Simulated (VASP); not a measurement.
Wanted: the native input for a VASP 6.6.1 run.

```
Task                   : single point
Functional             : r2SCAN
Potentials or basis    : VASP PAW PBE potentials, release 64 (Cu, I)
Cutoff                 : 520 eV
k mesh                 : 6 × 6 × 6
Occupations            : gaussian, width 0.01 eV
Spin                   : no spin polarisation
Dipole correction      : no
Further INCAR settings : ALGO = Normal; EDIFF = 1e-07; NBANDS = 16
```

CuI:

```
Cu I
1.0
     0.00000    2.98963    2.98963
     2.98963    0.00000    2.98963
     2.98963    2.98963    0.00000
Cu I
1 1
Direct
  0.75000 0.75000 0.75000
  0.00000 0.00000 0.00000
```

The input as run:

POSCAR

```
CuI
1.0
    0.0000000000      2.9896250684      2.9896250684
    2.9896250684      0.0000000000      2.9896250684
    2.9896250684      2.9896250684      0.0000000000
Cu I
1 1
Direct
    0.7500000000      0.7500000000      0.7500000000
    0.0000000000      0.0000000000      0.0000000000
```

INCAR.step1

```
SYSTEM = CuI
ALGO = Normal
EDIFF = 1E-4
ENCUT = 520
GGA = PE
ISMEAR = 0
LASPH = .True.
LCHARG = .False.
LREAL = .False.
LWAVE = .True.
NBANDS = 16
NELM = 60
PREC = Accurate
SIGMA = 0.01
```

INCAR.step2

```
SYSTEM = CuI
ALGO = Normal
EDIFF = 1E-7
ENCUT = 520
ISIF = 2
ISMEAR = 0
ISTART = 1
LASPH = .True.
LCHARG = .False.
LMIXTAU = .True.
LREAL = .False.
LWAVE = .False.
METAGGA = R2SCAN
NBANDS = 16
NELM = 60
PREC = Accurate
SIGMA = 0.01
```

KPOINTS

```
k-points
0
Gamma
  6 6 6
  0 0 0
```

Potentials or basis: VASP PAW PBE potentials, release 64 (Cu, I).

Run with:

```console
$ cat potpaw_PBE.64/Cu/POTCAR potpaw_PBE.64/I/POTCAR > POTCAR
$ cp INCAR.step1 INCAR
$ mpirun -np 1 vasp_std > vasp.out
$ cp INCAR.step2 INCAR
$ mpirun -np 1 vasp_std > vasp.out
```

Results of the run:

```
Pressure               : 1.0 GPa
Band gap on the k mesh : 1.74 eV
```

Caveat: the PAW data sets were made with another functional, which shifts forces and pressure a little; spin-orbit coupling is left out, which moves the levels of the heavy elements.

Wall time 51 s on 1 thread of Intel(R) Xeon(R) Processor (Emerald Rapids), on a shared host, peak memory 0.19 GiB.
